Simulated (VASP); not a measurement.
# SrTe (Pm-3m) in VASP: further runs, part 2 of 3

VASP 6.6.1.

## (3) Single point, PBE

The input, INCAR:

```
PREC = Accurate ; ENCUT = 500
EDIFF = 1E-6 ; ISMEAR = 1
SIGMA = 0.001 ; LREAL = F
LASPH = T ; NELM = 120
ALGO = Normal ; ISIF = 2
LWAVE = F ; LCHARG = T
GGA = PE ; LELF = T
LVHAR = T ; NBANDS = 15
GGA_COMPAT = F
```

The input, KPOINTS:

```
Automatic mesh
0
Gamma
  4 4 4
```

The input, POSCAR:

```
SrTe
1.0
    4.0789690153      0.0000000000      0.0000000000
    0.0000000000      4.0789690153      0.0000000000
    0.0000000000      0.0000000000      4.0789690153
Sr Te
1 1
Direct
    0.0000000000      0.0000000000      0.0000000000
    0.5000000000      0.5000000000      0.5000000000
```

Potentials or basis: VASP PAW PBE potentials, release 64 (Sr_sv, Te).

The run is started by

```sh
$ cat potpaw_PBE.64/Sr_sv/POTCAR potpaw_PBE.64/Te/POTCAR > POTCAR
$ mpirun -np 1 vasp_std > vasp.out
```

OUTCAR:

```text
PREC = Accurate
   ENCUT = 500
   EDIFF = 1E-6
   ISMEAR = 1
   LREAL = F
   LASPH = T
   NELM = 120
   ISIF = 2
   GGA = PE

 ion  position               nearest neighbor table
   1  0.000  0.000  0.000-   2 3.53   2 3.53   2 3.53   2 3.53   2 3.53   2 3.53   2 3.53   2 3.53

   2  0.500  0.500  0.500-   1 3.53   1 3.53   1 3.53   1 3.53   1 3.53   1 3.53   1 3.53   1 3.53

  LATTYP: Found a simple cubic cell.
 ALAT       =     4.0789690153

  Lattice vectors:

 A1 = (   4.0789690153,   0.0000000000,   0.0000000000)
 A2 = (   0.0000000000,   4.0789690153,   0.0000000000)
 A3 = (   0.0000000000,   0.0000000000,   4.0789690153)

Analysis of symmetry for initial positions (statically):
=====================================================================
 Subroutine PRICEL returns:
 Original cell was already a primitive cell.

 Routine SETGRP: Setting up the symmetry group for a
 simple cubic supercell.

 Subroutine GETGRP returns: Found 48 space group operations
 (whereof 48 operations were pure point group operations)
 out of a pool of 48 trial point group operations.

The static configuration has the point symmetry O_h .

Analysis of symmetry for dynamics (positions and initial velocities):
=====================================================================
 Subroutine PRICEL returns:
 Original cell was already a primitive cell.

 Routine SETGRP: Setting up the symmetry group for a
 simple cubic supercell.

 Subroutine GETGRP returns: Found 48 space group operations
 (whereof 48 operations were pure point group operations)
 out of a pool of 48 trial point group operations.

The dynamic configuration has the point symmetry O_h .

 Subroutine INISYM returns: Found 48 space group operations
 (whereof 48 operations are pure point group operations),
 and found     1 'primitive' translations

----------------------------------------------------------------------------------------

                                     Primitive cell

  volume of cell :      67.8658

  direct lattice vectors                    reciprocal lattice vectors
     4.078969015  0.000000000  0.000000000     0.245159989  0.000000000  0.000000000
     0.000000000  4.078969015  0.000000000     0.000000000  0.245159989  0.000000000
     0.000000000  0.000000000  4.078969015     0.000000000  0.000000000  0.245159989

  length of vectors
     4.078969015  4.078969015  4.078969015     0.245159989  0.245159989  0.245159989

  position of ions in fractional coordinates (direct lattice)
     0.000000000  0.000000000  0.000000000
     0.500000000  0.500000000  0.500000000

  ion indices of the primitive-cell ions
   primitive index   ion index
                 1           1
                 2           2

----------------------------------------------------------------------------------------

 KPOINTS: Automatic mesh

Automatic generation of k-mesh.
 Grid dimensions read from file:
 generate k-points for:    4    4    4

 Generating k-lattice:

[... 23 lines left out ...]
  0.500000  0.500000  0.000000      3.000000
  0.250000  0.250000  0.250000      8.000000
  0.500000  0.250000  0.250000     12.000000
  0.500000  0.500000  0.250000      6.000000
  0.500000  0.500000  0.500000      1.000000
   k-points           NKPTS =     10   k-points in BZ     NKDIM =     10   number of bands    NBANDS=     15
   number of dos      NEDOS =    301   number of ions     NIONS =      2
   total plane-waves  NPLWV =  27000
   dimension x,y,z NGX =    30 NGY =   30 NGZ =   30
   dimension x,y,z NGXF=    60 NGYF=   60 NGZF=   60
   ions per type =               1   1
   NGX,Y,Z   is equivalent  to a cutoff of  12.23, 12.23, 12.23 a.u.
   NGXF,Y,Z  is equivalent  to a cutoff of  24.45, 24.45, 24.45 a.u.
 SYSTEM =  unknown system
   PREC   = accura    normal or accurate (medium, high low for compatibility)
   ISTART =      0    job   : 0-new  1-cont  2-samecut
   ICHARG =      2    charge: 1-file 2-atom 10-const
   ISPIN  =      1    spin polarized calculation?
   LNONCOLLINEAR =      F non collinear calculations
   LSORBIT =      F    spin-orbit coupling
   LASPH  =      T    aspherical Exc in radial PAW
   ENCUT  =  500.0 eV  36.75 Ry    6.06 a.u.   7.44  7.44  7.44*2*pi/ulx,y,z
   NELM   =    120;   NELMIN=  2; NELMDL= -5     # of ELM steps
   EDIFF  = 0.1E-05   stopping-criterion for ELM
   LREAL  =      F    real-space projection
   EDIFFG = 0.1E-04   stopping-criterion for IOM
   NSW    =      0    number of steps for IOM
   IBRION =     -1    ionic relax: 0-MD 1-quasi-New 2-CG
   NFREE  =      0    steps in history (QN), initial steepest desc. (CG)
   ISIF   =      2    stress and relaxation
   ISYM   =      2    0-nonsym 1-usesym 2-fastsym
   POTIM  = 0.5000    time-step for ionic-motion
   TEBEG  =    0.0;   TEEND  =   0.0 temperature during run
   PSTRESS=    0.0 pullay stress
   NELECT =      16.0000    total number of electrons
   NUPDOWN=      -1.0000    fix difference up-down
   EMIN   =  10.00;   EMAX   =-10.00  energy-range for DOS
   EFERMI =   0.00;   METHOD = LEGACY
   ISMEAR =     1;   SIGMA  =   0.00  broadening in eV -4-tet -1-fermi 0-gaus
   EFERMI_NEDOS =   21; number of points for ismear=-14 and -15
   IALGO  =     38    algorithm
   IMIX   =      4    mixing-type and parameters
     AMIX     =   0.40;   BMIX     =  1.00
     AMIX_MAG =   1.60;   BMIX_MAG =  1.00
  volume/ion in A,a.u.               =      33.93       228.99
  Fermi-wavevector in a.u.,A,eV,Ry     =   1.011341  1.911158 13.916192  1.022811
  Thomas-Fermi vector in A             =   2.144385
   LORBIT       =      0    0 simple, 1 ext, 2 COOP (PROOUT), +10 PAW based schemes
   GGA     = PE    functional components
   LHFCALC =     F    Hartree Fock is set to
   AEXX    =    0.0000 exact exchange contribution
   IVDW    =     0    specifies the selected vdW correction
   LEPSILON=     F    determine dielectric tensor
   LRPA    =     F    only Hartree local field effects (RPA)
 non-spin polarized calculation
 Methfessel and Paxton  Order N= 1 SIGMA  =   0.00
  energy-cutoff  :      500.00
  volume of cell :       67.87
 maximum number of plane-waves:      1750
 NGX is ok and might be reduce to    30
   NGX = 15   NGY = 15   NGZ = 15

 number of electron      16.0000000 magnetization

 Free energy of the ion-electron system (eV)
  ---------------------------------------------------
  ext. energy  EPLUGINS =         0.00000000
  ---------------------------------------------------
  free energy    TOTEN  =        -7.72062064 eV

  energy without entropy =       -7.72062336  energy(sigma->0) =       -7.72062155

 E-fermi :   4.6083     XC(G=0):  -8.9623

 val. band max:        4.6074969164   @ k =   0.5000   0.5000   0.0000
 cond. band min:       5.0388818873   @ k =   0.5000   0.5000   0.0000
 fundamental gap:      0.4313849709
 Fermi energy:         4.6083387986

 k-point     1 :       0.0000    0.0000    0.0000
  band No.  band energies     occupation
      1     -31.4635      2.00000
      2     -13.3909      2.00000
      3     -13.3909      2.00000
      4     -13.3909      2.00000
      5      -6.4657      2.00000
      6       3.8779      2.00000
      7       3.8779      2.00000
      8       3.8779      2.00000
      9       5.4766      0.00000
     10       5.4766      0.00000
     11       6.3169      0.00000
     12       9.2006      0.00000
     13       9.2006      0.00000
     14       9.2006      0.00000
[... 149 lines left out ...]
      2     -13.5140      2.00000
      3     -13.5140      2.00000
      4     -13.5140      2.00000
      5      -5.0886      2.00000
      6       1.3072      2.00000
      7       1.3072      2.00000
      8       1.3072      2.00000
      9       7.9339      0.00000
     10       7.9339      0.00000
     11       7.9339      0.00000
     12      10.7977      0.00000
     13      10.7977      0.00000
     14      11.0197      0.00000
     15      11.0197      0.00000

------------------------ aborting loop because EDIFF is reached ----------------------------------------

  FORCE on cell =-STRESS in cart. coord.  units (eV):
  Direction    XX          YY          ZZ          XY          YZ          ZX
  --------------------------------------------------------------------------------------
  -------------------------------------------------------------------------------------
  Total        0.2315778      0.2315778      0.2315778     -0.0000000      0.0000000     -0.0000000
  in kB        5.4670901      5.4670901      5.4670901     -0.0000000      0.0000000     -0.0000000
  external PRESSURE =       5.4670901 kB  Pullay stress =       0.0000000 kB

 VOLUME and BASIS-vectors are now :
 -----------------------------------------------------------------------------
  energy-cutoff  :      500.00
  volume of cell :       67.87
      direct lattice vectors                 reciprocal lattice vectors
     4.078969015  0.000000000  0.000000000     0.245159989  0.000000000  0.000000000
     0.000000000  4.078969015  0.000000000     0.000000000  0.245159989  0.000000000
     0.000000000  0.000000000  4.078969015     0.000000000  0.000000000  0.245159989

 POSITION                                       TOTAL-FORCE (eV/Angst)
 -----------------------------------------------------------------------------------
      0.00000      0.00000      0.00000         0.000000      0.000000      0.000000
      2.03948      2.03948      2.03948         0.000000      0.000000      0.000000
 -----------------------------------------------------------------------------------
    total drift:                                0.000000     -0.000000     -0.000000

  FREE ENERGIE OF THE ION-ELECTRON SYSTEM (eV)
  ---------------------------------------------------
  free  energy   TOTEN  =        -7.7206206434 eV

  energy  without entropy=       -7.7206233612  energy(sigma->0) =       -7.72062155
```

OSZICAR:

```text
N       E                     dE             d eps       ncg     rms          rms(c)
DAV:   1     0.602594197797E+02    0.60259E+02   -0.67114E+03   300   0.903E+02
DAV:   2    -0.449992387488E+01   -0.64759E+02   -0.59862E+02   412   0.178E+02
DAV:   3    -0.780125770013E+01   -0.33013E+01   -0.32834E+01   456   0.327E+01
DAV:   4    -0.785801549572E+01   -0.56758E-01   -0.56753E-01   395   0.444E+00
DAV:   5    -0.785909858116E+01   -0.10831E-02   -0.10831E-02   403   0.533E-01    0.125E+01
DAV:   6    -0.773016580587E+01    0.12893E+00   -0.11527E-01   356   0.216E+00    0.769E+00
DAV:   7    -0.772167796399E+01    0.84878E-02   -0.16505E-01   391   0.272E+00    0.124E+00
DAV:   8    -0.772045735231E+01    0.12206E-02   -0.33960E-02   329   0.870E-01    0.537E-01
DAV:   9    -0.772037192633E+01    0.85426E-04   -0.10334E-03   384   0.248E-01    0.356E-01
DAV:  10    -0.772062036480E+01   -0.24844E-03   -0.23440E-04   328   0.949E-02    0.617E-02
DAV:  11    -0.772062084711E+01   -0.48231E-06   -0.28471E-05   363   0.304E-02    0.505E-02
DAV:  12    -0.772062064341E+01    0.20370E-06   -0.21306E-06   349   0.729E-03
   1 F= -.77206206E+01 E0= -.77206215E+01  d E =0.271777E-05
```

Run time: 24 s. Hardware: 1 thread of Intel Xeon 8259CL, shared host; peak memory 0.16 GiB.

What came out:

| Property | Result |
| --- | --- |
| Free energy | -7.7206 eV |
| Pressure | 0.5 GPa |
| Band gap on the k mesh | 0.43 eV |

Levels at points of the mesh, in eV from the valence-band top:
| k point | band 6 | band 7 | band 8 | band 9 | band 10 | band 11 |
| --- | --- | --- | --- | --- | --- | --- |
| (0.00, 0.00, 0.00) | -0.73 | -0.73 | -0.73 | 0.87 | 0.87 | 1.71 |
| (0.50, 0.00, 0.00) | -4.31 | -0.97 | -0.97 | 1.79 | 4.15 | 4.91 |
| (0.50, 0.50, 0.00) | -2.99 | -2.99 | 0.00 | 0.43 | 2.83 | 3.02 |
| (0.50, 0.50, 0.50) | -3.30 | -3.30 | -3.30 | 3.33 | 3.33 | 3.33 |

Caveat: the structure was generated, so it needn't be the stable form of SrTe; semilocal functionals underestimate gaps, and a narrow one can read as zero; spin-orbit coupling is left out, which moves the levels of the heavy elements. A k mesh can miss the band edges.

## (4) Single point, HSE06

POSCAR is that of step 3.

The input, INCAR.step1:

```
SYSTEM = SrTe
ALGO = Normal ; EDIFF = 1E-5
ENCUT = 400 ; GGA = PE
GGA_COMPAT = .FALSE. ; ISIF = 2
ISMEAR = 0 ; LASPH = .TRUE.
LCHARG = .FALSE. ; LREAL = .FALSE.
LWAVE = .TRUE. ; NBANDS = 15
NELM = 120 ; PREC = Accurate
SIGMA = 0.01
```

The input, INCAR.step2:

```
SYSTEM = SrTe
ALGO = Normal ; EDIFF = 1E-6
ENCUT = 400 ; GGA = PE
GGA_COMPAT = .FALSE. ; HFSCREEN = 0.2079
ISIF = 2 ; ISMEAR = 0
ISTART = 1 ; LASPH = .TRUE.
LCHARG = .FALSE. ; LHFCALC = .TRUE.
LREAL = .FALSE. ; LWAVE = .FALSE.
NBANDS = 15 ; NELM = 120
PREC = Accurate ; PRECFOCK = Normal
SIGMA = 0.01
```

The input, KPOINTS:

```
k-points
0
G
  2 2 2
  0 0 0
```

Potentials or basis: VASP PAW PBE potentials, release 64 (Sr_sv, Te).

The run is started by

```sh
$ cat potpaw_PBE.64/Sr_sv/POTCAR potpaw_PBE.64/Te/POTCAR > POTCAR
$ cp INCAR.step1 INCAR
$ mpirun -np 1 vasp_std > vasp.out
$ cp INCAR.step2 INCAR
$ mpirun -np 1 vasp_std > vasp.out
```

OUTCAR:

```text
SYSTEM = SrTe
   EDIFF = 1E-6
   ENCUT = 400
   GGA = PE
   HFSCREEN = 0.2079
   ISIF = 2
   ISMEAR = 0
   ISTART = 1
   LASPH = .TRUE.
   LHFCALC = .TRUE.
   LREAL = .FALSE.
   NELM = 120
   PREC = Accurate
   PRECFOCK = Normal

 ion  position               nearest neighbor table
   1  0.000  0.000  0.000-   2 3.53   2 3.53   2 3.53   2 3.53   2 3.53   2 3.53   2 3.53   2 3.53

   2  0.500  0.500  0.500-   1 3.53   1 3.53   1 3.53   1 3.53   1 3.53   1 3.53   1 3.53   1 3.53

  LATTYP: Found a simple cubic cell.
 ALAT       =     4.0789690153

  Lattice vectors:

 A1 = (   4.0789690153,   0.0000000000,   0.0000000000)
 A2 = (   0.0000000000,   4.0789690153,   0.0000000000)
 A3 = (   0.0000000000,   0.0000000000,   4.0789690153)

Analysis of symmetry for initial positions (statically):
=====================================================================
 Subroutine PRICEL returns:
 Original cell was already a primitive cell.

 Routine SETGRP: Setting up the symmetry group for a
 simple cubic supercell.

 Subroutine GETGRP returns: Found 48 space group operations
 (whereof 48 operations were pure point group operations)
[... 166 lines left out ...]
      6       3.4917      2.00000
      7       3.4917      2.00000
      8       3.4917      2.00000
      9       5.8716      0.00000
     10       5.8716      0.00000
     11       6.7983      0.00000
     12       9.7322      0.00000
     13       9.7322      0.00000
     14       9.7323      0.00000
[... 41 lines left out ...]
      2     -15.4232      2.00000
      3     -15.4232      2.00000
      4     -15.4232      2.00000
      5      -6.0355      2.00000
      6       0.7638      2.00000
      7       0.7638      2.00000
      8       0.7638      2.00000
      9       8.3001      0.00000
     10       8.3001      0.00000
     11       8.3001      0.00000
     12      11.4815      0.00000
     13      11.4815      0.00000
     14      11.7619      0.00000
     15      11.7619      0.00000

------------------------ aborting loop because EDIFF is reached ----------------------------------------

  FORCE on cell =-STRESS in cart. coord.  units (eV):
  Direction    XX          YY          ZZ          XY          YZ          ZX
  --------------------------------------------------------------------------------------
  -------------------------------------------------------------------------------------
  Total        1.1861460      1.1861460      1.1861460      0.0000000      0.0000000      0.0000000
  in kB       28.0025446     28.0025446     28.0025446      0.0000000      0.0000000      0.0000000
  external PRESSURE =      28.0025446 kB  Pullay stress =       0.0000000 kB

 VOLUME and BASIS-vectors are now :
 -----------------------------------------------------------------------------
  energy-cutoff  :      400.00
  volume of cell :       67.87
      direct lattice vectors                 reciprocal lattice vectors
     4.078969015  0.000000000  0.000000000     0.245159989  0.000000000  0.000000000
     0.000000000  4.078969015  0.000000000     0.000000000  0.245159989  0.000000000
     0.000000000  0.000000000  4.078969015     0.000000000  0.000000000  0.245159989

 POSITION                                       TOTAL-FORCE (eV/Angst)
 -----------------------------------------------------------------------------------
      0.00000      0.00000      0.00000         0.000000      0.000000      0.000000
      2.03948      2.03948      2.03948         0.000000      0.000000      0.000000
 -----------------------------------------------------------------------------------
    total drift:                               -0.000000     -0.000000     -0.000000

  FREE ENERGIE OF THE ION-ELECTRON SYSTEM (eV)
  ---------------------------------------------------
  free  energy   TOTEN  =        -7.8572383771 eV

  energy  without entropy=       -7.8572383771  energy(sigma->0) =       -7.85723838
```

OUTCAR.step1:

```text
SYSTEM = SrTe
   EDIFF = 1E-5
   ENCUT = 400
   GGA = PE
   ISIF = 2
   ISMEAR = 0
[... 273 lines left out ...]
      0.00000      0.00000      0.00000         0.000000      0.000000      0.000000
      2.03948      2.03948      2.03948         0.000000      0.000000      0.000000
 -----------------------------------------------------------------------------------
    total drift:                               -0.000000      0.000000      0.000000

  FREE ENERGIE OF THE ION-ELECTRON SYSTEM (eV)
  ---------------------------------------------------
  free  energy   TOTEN  =        -6.5774002927 eV

  energy  without entropy=       -6.5774002927  energy(sigma->0) =       -6.57740029
```

Wall time 73 s (1 thread of Intel Xeon 8259CL, shared host); peak memory 0.25 GiB.

What came out:

| Item | Value |
| --- | --- |
| Free energy | -7.8572 eV |
| Pressure | 2.8 GPa |
| Band gap on the k mesh | 1.06 eV |

Levels at points of the mesh, in eV from the valence-band top:
```
           k point  band 4  band 5  band 6  band 7  band 8  band 9  band 10  band 11  band 12  band 13
(0.00, 0.00, 0.00)  -19.61  -11.91   -0.81   -0.81   -0.81    1.57     1.57     2.50     5.43     5.43
(0.50, 0.00, 0.00)  -19.59  -11.13   -4.60   -1.05   -1.05    2.57     4.94     5.74     5.84     6.07
(0.50, 0.50, 0.00)  -19.57  -10.91   -3.23   -3.23    0.00    1.06     3.62     3.75     3.75     7.04
(0.50, 0.50, 0.50)  -19.72  -10.34   -3.54   -3.54   -3.54    4.00     4.00     4.00     7.18     7.18
```

Caveat: the k points lie up to 0.77 Å⁻¹ apart; the structure was generated, so it needn't be the stable form of SrTe; the PAW data sets were made with another functional, which shifts forces and pressure a little; spin-orbit coupling is left out, which moves the levels of the heavy elements.

(Part 2 of 3 ends here.)
